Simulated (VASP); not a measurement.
A run of VASP 6.6.1:

POSCAR

```
ReP
1.0
    0.0000000000      2.4458509780      2.4458509780
    2.4458509780      0.0000000000      2.4458509780
    2.4458509780      2.4458509780      0.0000000000
Re P
1 1
Direct
    0.5000000000      0.5000000000      0.5000000000
    0.0000000000      0.0000000000      0.0000000000
```

Contents of INCAR.step1:

```
SYSTEM = ReP
ALGO = Normal
EDIFF = 1E-4
ENCUT = 520
GGA = PE
ISMEAR = 0
LASPH = .TRUE.
LCHARG = .FALSE.
LREAL = .FALSE.
LWAVE = .TRUE.
NBANDS = 13
NELM = 60
PREC = Accurate
SIGMA = 0.05
```

Contents of INCAR.step2:

```
SYSTEM = ReP
ALGO = Normal
EDIFF = 1E-7
ENCUT = 520
ISIF = 2
ISMEAR = 0
ISTART = 1
LASPH = .TRUE.
LCHARG = .FALSE.
LMIXTAU = .TRUE.
LREAL = .FALSE.
LWAVE = .FALSE.
METAGGA = R2SCAN
NBANDS = 13
NELM = 60
PREC = Accurate
SIGMA = 0.05
```

Contents of KPOINTS:

```
k-points
0
G
  12 12 12
  0 0 0
```

Potentials or basis: VASP PAW PBE potentials, release 64 (Re, P).

Command:

```console
$ cat potpaw_PBE.64/Re/POTCAR potpaw_PBE.64/P/POTCAR > POTCAR
$ cp INCAR.step1 INCAR
$ mpirun -np 1 vasp_std > vasp.out
$ cp INCAR.step2 INCAR
$ mpirun -np 1 vasp_std > vasp.out
```

Hardware: 1 thread of Intel(R) Xeon(R) 6975P-C (Granite Rapids), with other jobs on the host.

Question: Estimate the wall time of this run.

Answer: Wall time 67 s on 1 thread of Intel(R) Xeon(R) 6975P-C (Granite Rapids), on a shared host, peak memory 0.18 GiB. Counts: k points 72.
